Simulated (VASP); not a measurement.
A run of VASP 6.6.1 is set up as follows.

File INCAR:

```
PREC = Accurate
ENCUT = 1330
EDIFF = 1E-6
ISMEAR = 0
SIGMA = 0.1
LREAL = False
LASPH = True
NELM = 120
ALGO = Normal
ISIF = 2
LWAVE = False
LCHARG = True
GGA = PE
LELF = True
LVHAR = True
NBANDS = 33
GGA_COMPAT = False
```

KPOINTS

```
Automatic mesh
0
Gamma
  6 4 2
```

The input POSCAR:

```
CaCdC2N2
1.0
    4.0196998200      0.0000000000      0.0000000000
    1.7894105400      4.3701136500      0.0000000000
    0.4491504200      2.2183620700      8.5143271000
Ca Cd C N
1 1 2 2
Direct
    0.5000000000      0.0000000000      0.5000000000
    0.0000000000      0.0000000000      0.0000000000
    0.1859319800      0.6281360300      0.1859319800
    0.8140680200      0.3718639700      0.8140680200
    0.2946478300      0.4107043300      0.2946478300
    0.7053521700      0.5892956700      0.7053521700
```

Potentials or basis: VASP PAW PBE potentials, release 64 (Ca_sv, Cd_sv_GW, C_h, N_h).

Run with:

```sh
$ cat potpaw_PBE.64/Ca_sv/POTCAR potpaw_PBE.64/Cd_sv_GW/POTCAR potpaw_PBE.64/C_h/POTCAR potpaw_PBE.64/N_h/POTCAR > POTCAR
$ mpirun -np 1 vasp_std > vasp.out
```

What does it give for the band gap on the k mesh?

Zero (bands 24 and 25 overlap by 0.14 eV).

What does it give for the pressure?

3.1 GPa.

Stress tensor (GPa, compression positive):
```
-1.69 -0.38  0.51
-0.38  4.30 -5.60
 0.51 -5.60  6.78
```

Caveat: the k points lie up to 0.37 Å⁻¹ apart.

Cost: the PBE single point behind this (6 atoms in its input) took 8.8 min (wall time) on one MPI rank of Intel Xeon Platinum 8488C (Sapphire Rapids). The host was shared with other jobs.
